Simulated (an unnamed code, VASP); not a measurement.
One calculation of Ti, two programs

```
CELL_PARAMETERS angstrom
-1.58255 1.58255 1.58255
1.58255 -1.58255 1.58255
1.58255 1.58255 -1.58255
ATOMIC_POSITIONS crystal
Ti 0.00000 0.00000 0.00000
```

Alike in both runs: functional LDA; k mesh 18 × 18 × 18; occupations gaussian, width 0.1 eV; no spin polarisation.

The unnamed code relaxed the structure, and its values are those at the end. VASP's run is a single point on that final structure, the one shown.

|  | VASP | unnamed code |
| --- | --- | --- |
| version | VASP 6.6.1 | unnamed code |
| potentials or method | VASP PAW LDA potentials, release 64 (Ti_sv), cutoff 520 eV | scalar-relativistic, plane waves, PAW |
| valence electrons in the cell | 12 | 12 |

The unnamed code gave:

| Item | Value |
| --- | --- |
| gap on the k mesh at the Fermi level (eV) | none |
| pressure (GPa) | 0.0 |

Problem. Which values does VASP return?

Solution. gap on the k mesh at the Fermi level (eV): none; pressure (GPa): -0.1.

LDA's correlation is that of Perdew and Zunger in VASP and of Perdew and Wang (1992) in the unnamed code. A gap of «none» marks a metal or a gap that the smearing closes.

Time and hardware:

|  | unnamed code | VASP |
| --- | --- | --- |
| wall time | 7.5 s | not given |
| run on | 1 thread | 1 core |
| processor | Arm Neoverse V2 | Intel Xeon 6975P-C (Granite Rapids) |
| launch command | `dft run input.yaml --threads 1 --pin off --max-ram 3072MiB --backend cpu --events-out ev --progress --plain --runs-dir out` | `mpirun -np 1 vasp_std > vasp.out` |

Each run was timed once on a host shared with other jobs, which can slow it. The unnamed code's time covers its whole relaxation, of 4 steps. The unnamed code was a development build.
